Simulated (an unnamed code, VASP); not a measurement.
**Ta5C in VASP and in the unnamed code**

```
Ta C
1.0
     0.00000    3.81439    3.81439
     3.81439    0.00000    3.81439
     3.81439    3.81439    0.00000
Ta C
5 1
Direct
  0.25000 0.25000 0.25000
  0.13023 0.62326 0.62326
  0.62326 0.62326 0.62326
  0.62326 0.62326 0.13023
  0.62326 0.13023 0.62326
  0.00000 0.00000 0.00000
```

Change from the starting cell: species swapped into the Be5Pd type (F-43m, No. 216).

Alike in both runs: functional PBE; k mesh 4 × 4 × 4; occupations gaussian, width 0.1 eV; no spin polarisation.

The unnamed code relaxed the structure, and its values are those at the end. VASP's run is a single point on that final structure, the one shown.

|  | VASP | unnamed code |
| --- | --- | --- |
| version | VASP 6.6.1 | unnamed code |
| potentials or method | VASP PAW PBE potentials, release 64 (Ta_pv, C) | scalar-relativistic, plane waves, PAW |
| plane-wave cutoff (eV) | 520 | 420 |
| valence electrons in the cell | 59 | 69 |

VASP gave:

| Item | Value |
| --- | --- |
| gap on the k mesh at the Fermi level (eV) | none |
| pressure (GPa) | 0.3 |
| rms of the force components (eV/Å) | 0.005 |

Q: Which values does the unnamed code return?

A: gap on the k mesh at the Fermi level (eV): none; pressure (GPa): 0.1; rms of the force components (eV/Å): 0.001.

A gap of «none» marks a metal or a gap that the smearing closes. With one functional, cell and mesh, what is left measures potentials, basis and numerics. VASP's potentials hold 59 valence electrons a cell and the unnamed code's 69, so a difference there can come from the potentials and not from the codes.

Spin-orbit coupling is off throughout.

Run times:

|  | VASP | unnamed code |
| --- | --- | --- |
| wall time | not given | 34 s |
| run on | 1 core | 1 thread |
| processor | Intel Xeon 6975P-C (Granite Rapids) | Intel Xeon at 2.5 GHz (Skylake/Cascade Lake) |
| launch command | `mpirun -np 1 vasp_std > vasp.out` | `dft run input.yaml --threads 1 --pin off --max-ram 2560MiB --backend cpu --events-out ev --progress --plain --runs-dir out` |

Each run was timed once on a host shared with other jobs, which can slow it. The unnamed code's time covers its whole relaxation, of 5 steps. The unnamed code was a development build. These times show the scale of the cost.
